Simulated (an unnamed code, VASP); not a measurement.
Two plane-wave programs on Hg

The input INCAR:

```
PREC     = Accurate       # precision mode
ENCUT    = 520            # plane-wave cutoff, eV
EDIFF    = 1E-6           # SCF threshold, eV
ISMEAR   = 0              # smearing method
SIGMA    = 0.15           # smearing width, eV
LREAL    = False          # projectors in reciprocal space
LASPH    = True           # aspherical terms in the spheres
NELM     = 100            # most SCF steps
ALGO     = Fast           # electronic algorithm
ISIF     = 2              # what is computed and relaxed
LWAVE    = False          # write WAVECAR
LCHARG   = False          # write CHGCAR
GGA      = PE             # functional
IVDW     = 12             # dispersion correction
NBANDS   = 12             # bands
```

File KPOINTS:

```
regular mesh
0
Gamma
  20 20 20
```

File POSCAR:

```
Hg
1.0
    0.0000000000      2.1916135035      2.8490975545
    2.1916135035      0.0000000000      2.8490975545
    2.1916135035      2.1916135035      0.0000000000
Hg
1
Direct
    0.0000000000      0.0000000000      0.0000000000
```

Input for the unnamed code:

```yaml
crystal:
  lattice:
    - [0.0, 2.1916135035, 2.8490975545]
    - [2.1916135035, 0.0, 2.8490975545]
    - [2.1916135035, 2.1916135035, 0.0]
  atoms:
    - { symbol: Hg, position: [0.0, 0.0, 0.0] }
basis:
  ecutwfc: 420
kpoints:
  mp_grid: { grid: [20, 20, 20] }
hamiltonian:
  xc: pbe
  dispersion: d3bj
scf:
  occupations: { method: gaussian, width: 0.15 }
output:
  forces: true
  stress: true
  eigenvalues: true
```

Alike in both runs: task single point; functional PBE; dispersion D3(BJ); k mesh 20 × 20 × 20; occupations gaussian, width 0.15 eV; no spin polarisation.

|  | VASP | unnamed code |
| --- | --- | --- |
| version | VASP 6.6.1 | unnamed code |
| potentials or method | VASP PAW PBE potentials, release 64 (Hg) | scalar-relativistic, plane waves, PAW |
| plane-wave cutoff (eV) | 520 | 420 |
| valence electrons in the cell | 12 | 20 |

```csv
,VASP,unnamed code,unnamed code less VASP
gap on the k mesh at the Fermi level (eV),none,none,-
pressure (GPa),-1.3,-1.5,-0.20
"traceless stress, the component that is largest in VASP (GPa)",-0.47,-0.35,+0.114
```

A gap of «none» marks a metal or a gap that the smearing closes. VASP's potentials hold 12 valence electrons a cell and the unnamed code's 20, so a difference there can come from the potentials and not from the codes.

Spin-orbit coupling is off throughout.

Run times:

|  | unnamed code | VASP |
| --- | --- | --- |
| wall time | 5.4 s | not given |
| run on | 1 thread | 1 core |
| processor | not recorded | Intel Xeon 6975P-C (Granite Rapids) |
| launch command | `dft run input.yaml --threads 1 --pin off --max-ram 1228MiB --backend cpu --events-out ev --progress --plain --runs-dir out` | `mpirun -np 1 vasp_std > vasp.out` |

Each time is that of a single run on a host shared with other jobs, which can slow it. A run may also have computed things that aren't shown. The unnamed code was a development build.
